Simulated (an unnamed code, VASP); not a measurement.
## One calculation of TaH, two programs

File INCAR:

```
ALGO = Normal
EDIFF = 1E-7
ENCUT = 520
GGA = PE
ISIF = 2
ISMEAR = 0
LASPH = True
LCHARG = True
LELF = True
LREAL = False
LVHAR = True
LWAVE = False
NBANDS = 34
NELM = 80
PREC = Accurate
SIGMA = 0.2
```

Contents of KPOINTS:

```
k-points
0
Gamma
  8 4 4
```

Contents of POSCAR:

```
TaH
1.0
    1.7193970903     -1.7193970903     -1.7541551231
   -5.1581912709     -1.7193970903     -1.7541551231
    1.7193970903      5.1581912709     -1.7541551231
Ta H
4 4
Direct
    0.5000000000      0.5000000000      1.0000000000
    0.0000000000      0.5000000000      0.5000000000
    0.5000000000      1.0000000000      0.5000000000
    1.0000000000      0.0000000000      0.0000000000
    1.0000000000      0.6250000000      0.8750000000
    0.5000000000      0.6250000000      0.3750000000
    0.0000000000      0.1250000000      0.3750000000
    0.5000000000      0.1250000000      0.8750000000
```

Input for the unnamed code:

```yaml
crystal:
  lattice:
    - [1.7193970903, -1.7193970903, -1.7541551231]
    - [-5.1581912709, -1.7193970903, -1.7541551231]
    - [1.7193970903, 5.1581912709, -1.7541551231]
  atoms:
    - { symbol: Ta, position: [0.5, 0.5, 1.0] }
    - { symbol: Ta, position: [0.0, 0.5, 0.5] }
    - { symbol: Ta, position: [0.5, 1.0, 0.5] }
    - { symbol: Ta, position: [1.0, 0.0, 0.0] }
    - { symbol: H, position: [1.0, 0.625, 0.875] }
    - { symbol: H, position: [0.5, 0.625, 0.375] }
    - { symbol: H, position: [0.0, 0.125, 0.375] }
    - { symbol: H, position: [0.5, 0.125, 0.875] }
basis:
  ecutwfc: 420
kpoints:
  mp_grid: { grid: [8, 4, 4] }
hamiltonian:
  xc: pbe
scf:
  occupations: { method: gaussian, width: 0.2 }
  lower_state_search: "off"
output:
  forces: true
  stress: true
  eigenvalues: true
```

Alike in both runs: task single point; functional PBE; k mesh 8 × 4 × 4; occupations gaussian, width 0.2 eV; no spin polarisation.

|  | VASP | unnamed code |
| --- | --- | --- |
| version | VASP 6.6.1 | unnamed code |
| potentials or method | VASP PAW PBE potentials, release 64 (Ta_pv, H), cutoff 520 eV | scalar-relativistic, plane waves, PAW |
| valence electrons in the cell | 48 | 56 |

VASP gave:

```
gap on the k mesh at the Fermi level (eV)                     : none
pressure (GPa)                                                : 0.4
traceless stress, the component that is largest in VASP (GPa) : -0.18
```

Task: Which values does the unnamed code return?

Result: gap on the k mesh at the Fermi level (eV): none; pressure (GPa): 0.2; traceless stress, the component that is largest in VASP (GPa): -0.18.

A gap of «none» marks a metal or a gap that the smearing closes. VASP's potentials hold 48 valence electrons a cell and the unnamed code's 56, so a difference there can come from the potentials and not from the codes.

Spin-orbit coupling is off throughout.

Run times:

|  | unnamed code | VASP |
| --- | --- | --- |
| wall time | 7.2 s | not given |
| run on | 1 thread | 1 core |
| processor | AMD EPYC 7R43 (Zen 3) | AMD EPYC 9R45 (Zen 5) |
| launch command | `dft run input.yaml --threads 1 --pin off --max-ram 2560MiB --backend cpu --events-out ev --progress --plain --runs-dir out` | `mpirun -np 1 vasp_std > vasp.out` |

Each run was timed once on a shared host, so it is rough. A run may also have computed things that aren't shown. The unnamed code was a development build. These times show the scale of the cost.
